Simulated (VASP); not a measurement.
Wanted: the native input for a VASP 6.6.1 run.

```
Task                   : single point
Functional             : PBE
Potentials or basis    : VASP PAW PBE potentials, release 64 (Zr_sv, Hf_pv, Se)
Cutoff                 : 520 eV
k mesh                 : 8 × 8 × 6
Occupations            : gaussian, width 0.1 eV
Spin                   : no spin polarisation
Dipole correction      : no
Further INCAR settings : ALGO = Normal; EDIFF = 1e-07; NBANDS = 32
```

The structure of HfZrSe4 lies in POSCAR:

```
HfZrSe4
1.0
    4.6524314663      0.0000000000      0.0000000000
    0.0000000000      4.6524314663      0.0000000000
    0.0000000000      0.0000000000      6.5860010166
Zr Hf Se
1 1 4
Direct
    0.5000000000      0.5000000000      0.5000000000
    0.0000000000      0.0000000000      0.0000000000
    0.5000000000      0.0000000000      0.7519997837
    0.0000000000      0.5000000000      0.2480002163
    0.5000000000      0.0000000000      0.2480002163
    0.0000000000      0.5000000000      0.7519997837
```

The cell was generated, and may not be a known phase.

The input as run:

INCAR

```
SYSTEM = HfZrSe4
ALGO = Normal ; EDIFF = 1E-7
ENCUT = 520 ; GGA = PE
ISIF = 2 ; ISMEAR = 0
LASPH = .TRUE. ; LCHARG = .FALSE.
LREAL = .FALSE. ; LWAVE = .FALSE.
NBANDS = 32 ; NELM = 80
PREC = Accurate ; SIGMA = 0.1
```

KPOINTS

```
k-points
0
G
  8 8 6
  0 0 0
```

Potentials or basis: VASP PAW PBE potentials, release 64 (Zr_sv, Hf_pv, Se).

Command:

```console
$ cat potpaw_PBE.64/Zr_sv/POTCAR potpaw_PBE.64/Hf_pv/POTCAR potpaw_PBE.64/Se/POTCAR > POTCAR
$ mpirun -np 1 vasp_std > vasp.out
```

It gave:

| Property | Result |
| --- | --- |
| Pressure | -0.2 GPa |
| Largest force | 0.031 eV/Å |
| Band gap on the k mesh | zero (bands 23 and 24 overlap by 0.47 eV) |

Caveat: spin-orbit coupling is left out, which moves the levels of the heavy elements.

Wall time 3.5 min on 1 thread of Intel(R) Xeon(R) Platinum 8488C (Sapphire Rapids) (shared host), peak memory 0.42 GiB.
